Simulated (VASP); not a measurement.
# Ir (Im-3m) in VASP: single point with PBE

Aim: the single point of Ir with PBE.

Everything below comes from runs of VASP 6.6.1. Logs are shortened: lines on timing, memory, paths and dates and some standing lists are left out, and cuts for length are marked.

### 1 The cell of the first run

It takes space group Im-3m (No. 229, cubic). Conventional cell: a = 3.093 Å, b = 3.093 Å, c = 3.093 Å, α = 90.00°, β = 90.00°, γ = 90.00°. Ir (site symmetry m-3m) has 14 Ir at 2.68 to 3.09 Å within 3.5 Å.

This isn't the form of Ir at room conditions, which is fcc.

### 2 Single point, PBE

The input, INCAR:

```
ALGO = Normal
EDIFF = 1E-6
ENCUT = 500
GGA = PE
GGA_COMPAT = False
ISIF = 2
ISMEAR = -1
LASPH = True
LCHARG = False
LREAL = False
LWAVE = False
NBANDS = 10
NELM = 120
PREC = Accurate
SIGMA = 0.1
```

The input, KPOINTS:

```
k-points
0
Gamma
  18 18 18
```

The input, POSCAR:

```
Ir
1.0
   -1.5466382451      1.5466382451      1.5466382451
    1.5466382451     -1.5466382451      1.5466382451
    1.5466382451      1.5466382451     -1.5466382451
Ir
1
Direct
    0.0000000000      0.0000000000      0.0000000000
```

Potentials or basis: VASP PAW PBE potentials, release 64 (Ir).

Run with:

```console
> cat potpaw_PBE.64/Ir/POTCAR > POTCAR
> mpirun -np 1 vasp_std > vasp.out
```

OUTCAR:

```text
EDIFF = 1E-6
   ENCUT = 500
   GGA = PE
   ISIF = 2
   ISMEAR = -1
   LASPH = True
   LREAL = False
   NELM = 120
   PREC = Accurate

 ion  position               nearest neighbor table
   1  0.000  0.000  0.000-

  LATTYP: Found a body centered cubic cell.
 ALAT       =     3.0932764902

  Lattice vectors:

 A1 = (  -1.5466382451,   1.5466382451,   1.5466382451)
 A2 = (   1.5466382451,  -1.5466382451,   1.5466382451)
 A3 = (   1.5466382451,   1.5466382451,  -1.5466382451)

Analysis of symmetry for initial positions (statically):
=====================================================================
 Subroutine PRICEL returns:
 Original cell was already a primitive cell.

 Routine SETGRP: Setting up the symmetry group for a
 body centered cubic supercell.

 Subroutine GETGRP returns: Found 48 space group operations
 (whereof 48 operations were pure point group operations)
 out of a pool of 48 trial point group operations.

The static configuration has the point symmetry O_h .

Analysis of symmetry for dynamics (positions and initial velocities):
=====================================================================
 Subroutine PRICEL returns:
 Original cell was already a primitive cell.

 Routine SETGRP: Setting up the symmetry group for a
 body centered cubic supercell.

 Subroutine GETGRP returns: Found 48 space group operations
 (whereof 48 operations were pure point group operations)
 out of a pool of 48 trial point group operations.

The dynamic configuration has the point symmetry O_h .

 Subroutine INISYM returns: Found 48 space group operations
 (whereof 48 operations are pure point group operations),
 and found     1 'primitive' translations

----------------------------------------------------------------------------------------

                                     Primitive cell

  volume of cell :      14.7988

  direct lattice vectors                    reciprocal lattice vectors
    -1.546638245  1.546638245  1.546638245     0.000000000  0.323281803  0.323281803
     1.546638245 -1.546638245  1.546638245     0.323281803  0.000000000  0.323281803
     1.546638245  1.546638245 -1.546638245     0.323281803  0.323281803  0.000000000

  length of vectors
     2.678856021  2.678856021  2.678856021     0.457189510  0.457189510  0.457189510

  position of ions in fractional coordinates (direct lattice)
     0.000000000  0.000000000  0.000000000

  ion indices of the primitive-cell ions
   primitive index   ion index
                 1           1

----------------------------------------------------------------------------------------

 KPOINTS: k-points

Automatic generation of k-mesh.
 Grid dimensions read from file:
 generate k-points for:   18   18   18

 Generating k-lattice:

  Cartesian coordinates                     Fractional coordinates (reciprocal lattice)
     0.000000000  0.017960100  0.017960100     0.055555556  0.000000000  0.000000000
     0.017960100  0.000000000  0.017960100     0.000000000  0.055555556  0.000000000
     0.017960100  0.017960100  0.000000000     0.000000000  0.000000000  0.055555556

  Length of vectors
     0.025399417  0.025399417  0.025399417

  Shift w.r.t. Gamma in fractional coordinates (k-lattice)
     0.000000000  0.000000000  0.000000000

 Subroutine IBZKPT returns following result:
 ===========================================

 Found    195 irreducible k-points:

 Following reciprocal coordinates:
            Coordinates               Weight
  0.000000  0.000000  0.000000      1.000000
  0.055556  0.000000  0.000000     12.000000
  0.111111  0.000000  0.000000     12.000000
  0.166667  0.000000  0.000000     12.000000
  0.222222  0.000000  0.000000     12.000000
  0.277778  0.000000  0.000000     12.000000
[... 16 lines left out ...]
  0.333333  0.111111 -0.000000     48.000000
  0.388889  0.111111  0.000000     48.000000
 [... further k-points ...]
   k-points           NKPTS =    195   k-points in BZ     NKDIM =    195   number of bands    NBANDS=     10
   number of dos      NEDOS =    301   number of ions     NIONS =      1
   total plane-waves  NPLWV =   8000
   dimension x,y,z NGX =    20 NGY =   20 NGZ =   20
   dimension x,y,z NGXF=    40 NGYF=   40 NGZF=   40
   ions per type =               1
   NGX,Y,Z   is equivalent  to a cutoff of  12.41, 12.41, 12.41 a.u.
   NGXF,Y,Z  is equivalent  to a cutoff of  24.82, 24.82, 24.82 a.u.
 SYSTEM =  unknown system
   PREC   = accura    normal or accurate (medium, high low for compatibility)
   ISTART =      0    job   : 0-new  1-cont  2-samecut
   ICHARG =      2    charge: 1-file 2-atom 10-const
   ISPIN  =      1    spin polarized calculation?
   LNONCOLLINEAR =      F non collinear calculations
   LSORBIT =      F    spin-orbit coupling
   LASPH  =      T    aspherical Exc in radial PAW
   ENCUT  =  500.0 eV  36.75 Ry    6.06 a.u.   4.88  4.88  4.88*2*pi/ulx,y,z
   NELM   =    120;   NELMIN=  2; NELMDL= -5     # of ELM steps
   EDIFF  = 0.1E-05   stopping-criterion for ELM
   LREAL  =      F    real-space projection
   EDIFFG = 0.1E-04   stopping-criterion for IOM
   NSW    =      0    number of steps for IOM
   IBRION =     -1    ionic relax: 0-MD 1-quasi-New 2-CG
   NFREE  =      0    steps in history (QN), initial steepest desc. (CG)
   ISIF   =      2    stress and relaxation
   ISYM   =      2    0-nonsym 1-usesym 2-fastsym
   POTIM  = 0.5000    time-step for ionic-motion
   TEBEG  =    0.0;   TEEND  =   0.0 temperature during run
   PSTRESS=    0.0 pullay stress
   NELECT =       9.0000    total number of electrons
   NUPDOWN=      -1.0000    fix difference up-down
   EMIN   =  10.00;   EMAX   =-10.00  energy-range for DOS
   EFERMI =   0.00;   METHOD = LEGACY
   ISMEAR =    -1;   SIGMA  =   0.10  broadening in eV -4-tet -1-fermi 0-gaus
   EFERMI_NEDOS =   21; number of points for ismear=-14 and -15
   IALGO  =     38    algorithm
   IMIX   =      4    mixing-type and parameters
     AMIX     =   0.40;   BMIX     =  1.00
     AMIX_MAG =   1.60;   BMIX_MAG =  1.00
  volume/ion in A,a.u.               =      14.80        99.87
  Fermi-wavevector in a.u.,A,eV,Ry     =   1.387012  2.621073 26.174924  1.923803
  Thomas-Fermi vector in A             =   2.511274
   LORBIT       =      0    0 simple, 1 ext, 2 COOP (PROOUT), +10 PAW based schemes
   GGA     = PE    functional components
   LHFCALC =     F    Hartree Fock is set to
   AEXX    =    0.0000 exact exchange contribution
   IVDW    =     0    specifies the selected vdW correction
   LEPSILON=     F    determine dielectric tensor
   LRPA    =     F    only Hartree local field effects (RPA)
 non-spin polarized calculation
  energy-cutoff  :      500.00
  volume of cell :       14.80
 maximum number of plane-waves:       394
   NGX =  9   NGY =  9   NGZ =  9

 number of electron       9.0000001 magnetization

 Free energy of the ion-electron system (eV)
  ---------------------------------------------------
  ext. energy  EPLUGINS =         0.00000000
  ---------------------------------------------------
  free energy    TOTEN  =        -8.24671763 eV

  energy without entropy =       -8.16939320  energy(sigma->0) =       -8.20805542

 E-fermi :   9.4176     XC(G=0): -13.7023

 val. band max:        9.4172762172   @ k =   0.2778   0.1667   0.1667
 cond. band min:       9.4179224523   @ k =  -0.2778   0.3889   0.1667
 fundamental gap:      0.0006462351
 Fermi energy:         9.4176140127

 k-point     1 :       0.0000    0.0000    0.0000
  band No.  band energies     occupation
      1      -0.9883      2.00000
      2       5.9274      2.00000
      3       5.9274      2.00000
      4       5.9274      2.00000
      5       8.8960      1.98920
      6       8.8960      1.98920
      7      26.3557      0.00000
      8      26.3557      0.00000
      9      26.3557      0.00000
     10      37.0479      0.00000

 k-point     2 :       0.0556    0.0000    0.0000
  band No.  band energies     occupation
      1      -0.8493      2.00000
      2       5.8636      2.00000
      3       5.9240      2.00000
      4       6.0493      2.00000
      5       8.8076      1.99553
      6       8.9002      1.98874
      7      26.4378      0.00000
      8      26.5390      0.00000
      9      26.5722      0.00000
     10      35.5675      0.00000

 k-point     3 :       0.1111    0.0000    0.0000
  band No.  band energies     occupation
      1      -0.4452      2.00000
      2       5.6845      2.00000
      3       5.9013      2.00000
      4       6.4098      2.00000
      5       8.6006      1.99943
      6       8.9154      1.98690
      7      26.6001      0.00000
      8      26.9260      0.00000
      9      27.2051      0.00000
     10      33.8228      0.00000

 k-point     4 :       0.1667    0.0000    0.0000
  band No.  band energies     occupation
      1       0.1796      2.00000
      2       5.4220      2.00000
      3       5.8418      2.00000
      4       6.9934      2.00000
      5       8.4107      1.99992
      6       8.9481      1.98189
      7      26.5611      0.00000
      8      26.9506      0.00000
      9      28.2079      0.00000
     10      32.7620      0.00000
[... 222 lines left out ...]
 k-point    22 :       0.2778    0.1111    0.0000
  band No.  band energies     occupation
      1       2.4074      2.00000
      2       4.6152      2.00000
      3       5.9392      2.00000
      4       8.4050      1.99992
      5       9.3353      1.38998
      6      10.4412      0.00007
      7      21.5335      0.00000
      8      24.2994      0.00000
      9      27.6495      0.00000
     10      31.4686      0.00000

 k-point    23 :       0.3333    0.1111   -0.0000
  band No.  band energies     occupation
      1       2.5217      2.00000
      2       4.4204      2.00000
      3       6.7166      2.00000
      4       8.6153      1.99934
      5       9.4733      0.72862
      6      11.5406      0.00000
      7      19.4150      0.00000
      8      23.4571      0.00000
      9      26.4834      0.00000
     10      32.7763      0.00000

 k-point    24 :       0.3889    0.1111    0.0000
  band No.  band energies     occupation
      1       2.5003      2.00000
      2       4.3001      2.00000
      3       7.4529      2.00000
      4       8.6846      1.99869
      5       9.7485      0.07053
      6      12.4752      0.00000
      7      17.6867      0.00000
      8      22.9058      0.00000
      9      25.6216      0.00000
     10      33.6835      0.00000

 [... further k-points ...]

------------------------ aborting loop because EDIFF is reached ----------------------------------------

  FORCE on cell =-STRESS in cart. coord.  units (eV):
  Direction    XX          YY          ZZ          XY          YZ          ZX
  --------------------------------------------------------------------------------------
  -------------------------------------------------------------------------------------
  Total        0.5881274      0.5881274      0.5881274     -0.0000000      0.0000000     -0.0000000
  in kB       63.6730635     63.6730635     63.6730635     -0.0000000      0.0000000     -0.0000000
  external PRESSURE =      63.6730635 kB  Pullay stress =       0.0000000 kB

 VOLUME and BASIS-vectors are now :
 -----------------------------------------------------------------------------
  energy-cutoff  :      500.00
  volume of cell :       14.80
      direct lattice vectors                 reciprocal lattice vectors
    -1.546638245  1.546638245  1.546638245     0.000000000  0.323281803  0.323281803
     1.546638245 -1.546638245  1.546638245     0.323281803  0.000000000  0.323281803
     1.546638245  1.546638245 -1.546638245     0.323281803  0.323281803  0.000000000

 POSITION                                       TOTAL-FORCE (eV/Angst)
 -----------------------------------------------------------------------------------
      0.00000      0.00000      0.00000         0.000000     -0.000000     -0.000000
 -----------------------------------------------------------------------------------
    total drift:                                0.000000     -0.000000      0.000000

  FREE ENERGIE OF THE ION-ELECTRON SYSTEM (eV)
  ---------------------------------------------------
  free  energy   TOTEN  =        -8.2467176324 eV

  energy  without entropy=       -8.1693931984  energy(sigma->0) =       -8.20805542
```

It took 26 s on 1 thread of Intel Xeon (Emerald Rapids), shared host; peak memory 0.15 GiB.

Results:

```yaml
Free_energy: -8.2467 eV
Pressure: 6.4 GPa
Band_gap_on_the_k_mesh: zero (an odd number of electrons rules out a gap without spin polarisation)
```

Caveat: the cell stands under pressure; spin-orbit coupling is left out, which moves the levels of the heavy elements.
